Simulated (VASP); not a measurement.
# CmSe (F-43m) in VASP: single point with LDA+U

Aim: the single point of CmSe with LDA+U.

All numbers are computed with VASP 6.6.1; they aren't measurements. Logs are shortened: lines on timing, memory, paths and dates and some standing lists are left out, and cuts for length are marked.

### Step 1. The cell of the first run

The structure is cubic, space group F-43m (No. 216). The conventional cell has a = 6.377 Å, b = 6.377 Å, c = 6.377 Å, α = 90.00°, β = 90.00°, γ = 90.00°. Within 3.6 Å of Cm (site symmetry -43m) lie 4 Se at 2.76 Å. Within 3.6 Å of Se (site symmetry -43m) lie 4 Cm at 2.76 Å.

### Step 2. Single point, LDA+U, collinear spin

Contents of INCAR:

```
PREC = Accurate
ENCUT = 520
EDIFF = 1E-6
ISMEAR = 0
SIGMA = 0.05
LREAL = F
LASPH = T
NELM = 150
ALGO = Normal
ISIF = 2
LWAVE = F
LCHARG = F
ISPIN = 2
MAGMOM = 7.28 0
LORBIT = 11
LMAXMIX = 6
LDAU = T
LDAUTYPE = 2
LDAUL = 3 -1
LDAUU = 2 0
LDAUJ = 0 0
LDAUPRINT = 1
GGA = CA
NBANDS = 23
```

Contents of KPOINTS:

```
regular mesh
0
Gamma
  6 6 6
```

Contents of POSCAR:

```
CmSe
1.0
    0.0000000000      3.1883515957      3.1883515957
    3.1883515957      0.0000000000      3.1883515957
    3.1883515957      3.1883515957      0.0000000000
Cm Se
1 1
Direct
    0.0000000000      0.0000000000      0.0000000000
    0.2500000000      0.2500000000      0.2500000000
```

Potentials or basis: VASP PAW LDA potentials, release 64 (Cm, Se).

Started as:

```
> cat potpaw_LDA.64/Cm/POTCAR potpaw_LDA.64/Se/POTCAR > POTCAR
> mpirun -np 1 vasp_std > vasp.out
```

OUTCAR:

```text
PREC = Accurate
   ENCUT = 520
   EDIFF = 1E-6
   ISMEAR = 0
   LREAL = F
   LASPH = T
   NELM = 150
   ISIF = 2
   ISPIN = 2
   LORBIT = 11
   GGA = CA

 ion  position               nearest neighbor table
   1  0.000  0.000  0.000-   2 2.76   2 2.76   2 2.76   2 2.76
   2  0.250  0.250  0.250-   1 2.76   1 2.76   1 2.76   1 2.76

  LATTYP: Found a face centered cubic cell.
 ALAT       =     6.3767031914

  Lattice vectors:

 A1 = (   0.0000000000,   3.1883515957,   3.1883515957)
 A2 = (   3.1883515957,   0.0000000000,   3.1883515957)
 A3 = (   3.1883515957,   3.1883515957,   0.0000000000)

Analysis of symmetry for initial positions (statically):
=====================================================================
 Subroutine PRICEL returns:
 Original cell was already a primitive cell.

 Routine SETGRP: Setting up the symmetry group for a
 face centered cubic supercell.

 Subroutine GETGRP returns: Found 24 space group operations
 (whereof 24 operations were pure point group operations)
 out of a pool of 48 trial point group operations.

The static configuration has the point symmetry T_d .

Analysis of symmetry for dynamics (positions and initial velocities):
=====================================================================
 Subroutine PRICEL returns:
 Original cell was already a primitive cell.

 Routine SETGRP: Setting up the symmetry group for a
 face centered cubic supercell.

 Subroutine GETGRP returns: Found 24 space group operations
 (whereof 24 operations were pure point group operations)
 out of a pool of 48 trial point group operations.

The dynamic configuration has the point symmetry T_d .

Analysis of structural, dynamic, and magnetic symmetry:
=====================================================================
 Subroutine PRICEL returns:
 Original cell was already a primitive cell.

 Routine SETGRP: Setting up the symmetry group for a
 face centered cubic supercell.

 Subroutine GETGRP returns: Found 24 space group operations
 (whereof 24 operations were pure point group operations)
 out of a pool of 48 trial point group operations.

The overall configuration has the point symmetry T_d .

 Subroutine INISYM returns: Found 24 space group operations
 (whereof 24 operations are pure point group operations),
 and found     1 'primitive' translations

----------------------------------------------------------------------------------------

                                     Primitive cell

  volume of cell :      64.8229

  direct lattice vectors                    reciprocal lattice vectors
     0.000000000  3.188351596  3.188351596    -0.156820848  0.156820848  0.156820848
     3.188351596  0.000000000  3.188351596     0.156820848 -0.156820848  0.156820848
     3.188351596  3.188351596  0.000000000     0.156820848  0.156820848 -0.156820848

  length of vectors
     4.509010068  4.509010068  4.509010068     0.271621676  0.271621676  0.271621676

[... 118 lines left out ...]
spin component  1

  0.9866  0.0000 -0.0000 -0.0000 -0.0000 -0.0000 -0.0000
  0.0000  0.9773 -0.0000 -0.0000 -0.0000  0.0000  0.0000
 -0.0000 -0.0000  0.9866 -0.0000 -0.0000  0.0000  0.0000
 -0.0000 -0.0000 -0.0000  0.9865 -0.0000  0.0000 -0.0000
 -0.0000 -0.0000 -0.0000 -0.0000  0.9866 -0.0000  0.0000
 -0.0000  0.0000  0.0000  0.0000 -0.0000  0.9866 -0.0000
 -0.0000  0.0000  0.0000 -0.0000  0.0000 -0.0000  0.9866

spin component  2

  0.0128  0.0000 -0.0010 -0.0000 -0.0000  0.0000 -0.0000
  0.0000  0.0829 -0.0000 -0.0000 -0.0000 -0.0000 -0.0000
 -0.0010 -0.0000  0.0133 -0.0000  0.0000  0.0000 -0.0000
 -0.0000 -0.0000 -0.0000  0.0121 -0.0000 -0.0000  0.0000
 -0.0000 -0.0000  0.0000 -0.0000  0.0133 -0.0000  0.0010
  0.0000 -0.0000  0.0000 -0.0000 -0.0000  0.0141 -0.0000
 -0.0000 -0.0000 -0.0000  0.0000  0.0010 -0.0000  0.0128

 occupancies and eigenvectors

  o =  0.0121  v =  0.0000  0.0000  0.0000  0.0000  0.0000  0.0000  0.0000  0.0002  0.0000  0.0002  0.9999 -0.0068  0.0000  0.0088      0.0000  0.0000  0.0000  0.0000  0.0000  0.0000  0.0000  0.0000  0.0000  0.0000  0.0000  0.0000  0.0000  0.0000
  o =  0.0121  v =  0.0000  0.0000  0.0000  0.0000  0.0000  0.0000  0.0000 -0.0064 -0.0000 -0.0050  0.0111  0.6123 -0.0000 -0.7905      0.0000  0.0000  0.0000  0.0000  0.0000  0.0000  0.0000  0.0000  0.0000  0.0000  0.0000  0.0000  0.0000  0.0000
  o =  0.0121  v =  0.0000  0.0000  0.0000  0.0000  0.0000  0.0000  0.0000  0.7905  0.0000  0.6124 -0.0002  0.0050 -0.0000 -0.0064      0.0000  0.0000  0.0000  0.0000  0.0000  0.0000  0.0000  0.0000  0.0000  0.0000  0.0000  0.0000  0.0000  0.0000
  o =  0.0141  v =  0.0000  0.0000  0.0000  0.0000  0.0000  0.0000  0.0000  0.0000 -0.0000  0.0000  0.0000 -0.7790 -0.1703 -0.6034      0.0000  0.0000  0.0000  0.0000  0.0000  0.0000  0.0000  0.0000  0.0000  0.0000  0.0000  0.0000  0.0000  0.0000
  o =  0.0141  v =  0.0000  0.0000  0.0000  0.0000  0.0000  0.0000  0.0000  0.0000  0.0000  0.0000 -0.0000 -0.1346  0.9854 -0.1043      0.0000  0.0000  0.0000  0.0000  0.0000  0.0000  0.0000  0.0000  0.0000  0.0000  0.0000  0.0000  0.0000  0.0000
  o =  0.0141  v =  0.0000  0.0000  0.0000  0.0000  0.0000  0.0000  0.0000 -0.6124  0.0000  0.7906 -0.0000  0.0000 -0.0000  0.0000      0.0000  0.0000  0.0000  0.0000  0.0000  0.0000  0.0000  0.0000  0.0000  0.0000  0.0000  0.0000  0.0000  0.0000
  o =  0.0829  v =  0.0000  0.0000  0.0000  0.0000  0.0000  0.0000  0.0000  0.0000 -1.0000  0.0000  0.0000  0.0000  0.0000  0.0000      0.0000  0.0000  0.0000  0.0000  0.0000  0.0000  0.0000  0.0000  0.0000  0.0000  0.0000  0.0000  0.0000  0.0000
  o =  0.9773  v = -0.0000  1.0000 -0.0000  0.0000  0.0000 -0.0000 -0.0000  0.0000  0.0000  0.0000  0.0000  0.0000  0.0000  0.0000      0.0000  0.0000  0.0000  0.0000  0.0000  0.0000  0.0000  0.0000  0.0000  0.0000  0.0000  0.0000  0.0000  0.0000
  o =  0.9865  v = -0.0003  0.0000 -0.0002 -0.8757 -0.2957  0.0000  0.3818  0.0000  0.0000  0.0000  0.0000  0.0000  0.0000  0.0000      0.0000  0.0000  0.0000  0.0000  0.0000  0.0000  0.0000  0.0000  0.0000  0.0000  0.0000  0.0000  0.0000  0.0000
  o =  0.9865  v = -0.0009 -0.0000 -0.0007  0.4829 -0.5362 -0.0000  0.6923  0.0000  0.0000  0.0000  0.0000  0.0000  0.0000  0.0000      0.0000  0.0000  0.0000  0.0000  0.0000  0.0000  0.0000  0.0000  0.0000  0.0000  0.0000  0.0000  0.0000  0.0000
  o =  0.9865  v =  0.7906  0.0000  0.6124  0.0003 -0.0007  0.0000  0.0009  0.0000  0.0000  0.0000  0.0000  0.0000  0.0000  0.0000      0.0000  0.0000  0.0000  0.0000  0.0000  0.0000  0.0000  0.0000  0.0000  0.0000  0.0000  0.0000  0.0000  0.0000
  o =  0.9866  v = -0.0002 -0.0000  0.0003 -0.0000 -0.2584 -0.9451 -0.2001  0.0000  0.0000  0.0000  0.0000  0.0000  0.0000  0.0000      0.0000  0.0000  0.0000  0.0000  0.0000  0.0000  0.0000  0.0000  0.0000  0.0000  0.0000  0.0000  0.0000  0.0000
  o =  0.9866  v =  0.0005 -0.0000 -0.0006  0.0000  0.7472 -0.3268  0.5787  0.0000  0.0000  0.0000  0.0000  0.0000  0.0000  0.0000      0.0000  0.0000  0.0000  0.0000  0.0000  0.0000  0.0000  0.0000  0.0000  0.0000  0.0000  0.0000  0.0000  0.0000
  o =  0.9866  v = -0.6124  0.0000  0.7906  0.0000  0.0007  0.0001  0.0005  0.0000  0.0000  0.0000  0.0000  0.0000  0.0000  0.0000      0.0000  0.0000  0.0000  0.0000  0.0000  0.0000  0.0000  0.0000  0.0000  0.0000  0.0000  0.0000  0.0000  0.0000

 number of electron      24.0000002 magnetization       7.0547863

 Free energy of the ion-electron system (eV)
  ---------------------------------------------------
  ext. energy  EPLUGINS =         0.00000000
  ---------------------------------------------------
  free energy    TOTEN  =       -23.90478241 eV

  energy without entropy =      -23.90135631  energy(sigma->0) =      -23.90306936

 E-fermi :   6.2288     XC(G=0):  -9.5558

 val. band max:        6.2079880266   @ k =  -0.1667   0.1667   0.0000
 cond. band min:       6.2440088752   @ k =   0.3333   0.1667   0.0000
 fundamental gap:      0.0360208486
 Fermi energy:         6.2287728858

 spin component 1

 k-point     1 :       0.0000    0.0000    0.0000
  band No.  band energies     occupation
      1     -46.2610      1.00000
      2     -16.3601      1.00000
      3     -16.3601      1.00000
      4     -16.3601      1.00000
      5      -8.3477      1.00000
      6       0.9970      1.00000
[... 405 lines left out ...]
     22      12.8337      0.00000
     23      13.9957      0.00000
 Fermi energy:         6.2287728858

 spin component 2

 k-point     1 :       0.0000    0.0000    0.0000
  band No.  band energies     occupation
      1     -42.9518      1.00000
      2     -13.9602      1.00000
      3     -13.9602      1.00000
      4     -13.9602      1.00000
      5      -8.2667      1.00000
      6       1.7917      1.00000
[... 405 lines left out ...]
     22      13.5726      0.00000
     23      14.7368      0.00000

------------------------ aborting loop because EDIFF is reached ----------------------------------------

  FORCE on cell =-STRESS in cart. coord.  units (eV):
  Direction    XX          YY          ZZ          XY          YZ          ZX
  --------------------------------------------------------------------------------------
  -------------------------------------------------------------------------------------
  Total       -0.0037872     -0.0037872     -0.0037872      0.0000000     -0.0000000      0.0000000
  in kB       -0.0936061     -0.0936061     -0.0936061      0.0000000     -0.0000000      0.0000000
  external PRESSURE =      -0.0936061 kB  Pullay stress =       0.0000000 kB

 VOLUME and BASIS-vectors are now :
 -----------------------------------------------------------------------------
  energy-cutoff  :      520.00
  volume of cell :       64.82
      direct lattice vectors                 reciprocal lattice vectors
     0.000000000  3.188351596  3.188351596    -0.156820848  0.156820848  0.156820848
     3.188351596  0.000000000  3.188351596     0.156820848 -0.156820848  0.156820848
     3.188351596  3.188351596  0.000000000     0.156820848  0.156820848 -0.156820848

 POSITION                                       TOTAL-FORCE (eV/Angst)
 -----------------------------------------------------------------------------------
      0.00000      0.00000      0.00000         0.000000     -0.000000     -0.000000
      1.59418      1.59418      1.59418        -0.000000      0.000000      0.000000
 -----------------------------------------------------------------------------------
    total drift:                               -0.000000     -0.000000     -0.000000

  FREE ENERGIE OF THE ION-ELECTRON SYSTEM (eV)
  ---------------------------------------------------
  free  energy   TOTEN  =       -23.9047824081 eV

  energy  without entropy=      -23.9013563135  energy(sigma->0) =      -23.90306936

 total charge

# of ion       s       p       d       f       tot
--------------------------------------------------
    1        2.162   6.217   0.792   7.039  16.211
    2        1.447   2.488   0.038   0.000   3.974
--------------------------------------------------
tot          3.609   8.705   0.831   7.039  20.185

 magnetization (x)

# of ion       s       p       d       f       tot
--------------------------------------------------
    1        0.015  -0.148   0.156   6.723   6.745
    2       -0.010  -0.048   0.012   0.000  -0.047
--------------------------------------------------
tot          0.005  -0.197   0.167   6.723   6.699
```

Run time: 80 s. Hardware: 1 thread of Intel Xeon 6975P-C (Granite Rapids), shared host; peak memory 0.22 GiB.

What came out:

```
Free energy                                           : -23.9048 eV
Pressure                                              : 0.0 GPa
Net moment                                            : 7.05 μB per cell
Site moments                                          : Cm +6.75; Se -0.05 μB
Valence electrons inside the program's atomic spheres : Cm 16.21; Se 3.97
```

Eigenvalues of the final occupation matrices:
```
    site  spin  trace                         eigenvalues
site 1 f     1   6.90  0.98 0.99 0.99 0.99 0.99 0.99 0.99
site 1 f     2   0.16  0.01 0.01 0.01 0.01 0.01 0.01 0.08
```

Caveat: the magnetic or orbital state may not be the lowest; spin-orbit coupling is left out, which moves the levels of the heavy elements.
